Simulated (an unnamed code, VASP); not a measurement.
# ZnS in VASP and in the unnamed code

File INCAR:

```
SYSTEM = ZnS
ALGO = Normal ; EDIFF = 1E-6
ENCUT = 520 ; GGA = CA
ISIF = 2 ; ISMEAR = 0
LASPH = .True. ; LCHARG = .False.
LREAL = .False. ; LWAVE = .False.
NBANDS = 26 ; NELM = 60
PREC = Accurate ; SIGMA = 0.01
```

KPOINTS

```
k-points
0
Gamma
  9 9 6
  0 0 0
```

The input POSCAR:

```
ZnS
1.0
    3.7822379936      0.0000000000      0.0000000000
   -1.8911189968      3.2755141856      0.0000000000
    0.0000000000      0.0000000000      6.2081825480
Zn S
2 2
Direct
    0.3333333333      0.6666666667     -0.0090029997
    0.6666666667      0.3333333333      0.4909970003
    0.3333333333      0.6666666667      0.3840029997
    0.6666666667      0.3333333333      0.8840029997
```

Input for the unnamed code:

```yaml
crystal:
  lattice:
    - [3.7822379936, 0.0, 0.0]
    - [-1.8911189968, 3.2755141856, 0.0]
    - [0.0, 0.0, 6.208182548]
  atoms:
    - { symbol: Zn, position: [0.3333333333, 0.6666666667, -0.0090029997] }
    - { symbol: Zn, position: [0.6666666667, 0.3333333333, 0.4909970003] }
    - { symbol: S, position: [0.3333333333, 0.6666666667, 0.3840029997] }
    - { symbol: S, position: [0.6666666667, 0.3333333333, 0.8840029997] }
basis:
  ecutwfc: 420
  xc_grid: 2
kpoints:
  mp_grid: { grid: [9, 9, 6] }
hamiltonian:
  xc: lda
  pseudopotentials: { kind: paw, paw: { folder: soft_1 } }
scf:
  occupations: { method: fixed }
output:
  forces: true
  stress: true
  eigenvalues: true
  polarization: {}
```

Change from the starting cell: polar distortion scaled by 0.85.

Alike in both runs: task single point; functional LDA; k mesh 9 × 9 × 6; no spin polarisation.

|  | VASP | unnamed code |
| --- | --- | --- |
| version | VASP 6.6.1 | unnamed code |
| potentials or method | VASP PAW LDA potentials, release 64 (Zn, S), cutoff 520 eV | scalar-relativistic, plane waves, PAW |
| occupations | gaussian, width 0.01 eV | fixed |
| valence electrons in the cell | 36 | 36 |

```csv
,VASP,unnamed code,unnamed code less VASP
gap on the k mesh at the Fermi level (eV),2.11,2.07,-0.036
least direct gap on the mesh (eV),2.11,2.07,-0.036
pressure (GPa),-2.0,-2.2,-0.23
"traceless stress, the component that is largest in VASP (GPa)",-2.37,-2.32,+0.048
rms of the force components (eV/Å),0.301,0.297,-0.0040
```

LDA's correlation is that of Perdew and Zunger in VASP and of Perdew and Wang (1992) in the unnamed code. Atom by atom the forces differ by 0.004 eV/Å (rms over components).

How long it took:

|  | VASP | unnamed code |
| --- | --- | --- |
| wall time | not given | 21 s |
| run on | 1 core | 4 threads |
| processor | Intel Xeon Platinum 8488C (Sapphire Rapids) | AMD EPYC (Zen 3) |
| launch command | `mpirun -np 1 vasp_std > vasp.out` | `dft run input.yaml --threads 4 --pin off --max-ram 10240MiB --backend cpu --events-out ev --progress --plain --runs-dir out` |

Each time is that of a single run on a host shared with other jobs, which can slow it. A time includes anything else that the run computed. The unnamed code was a development build.
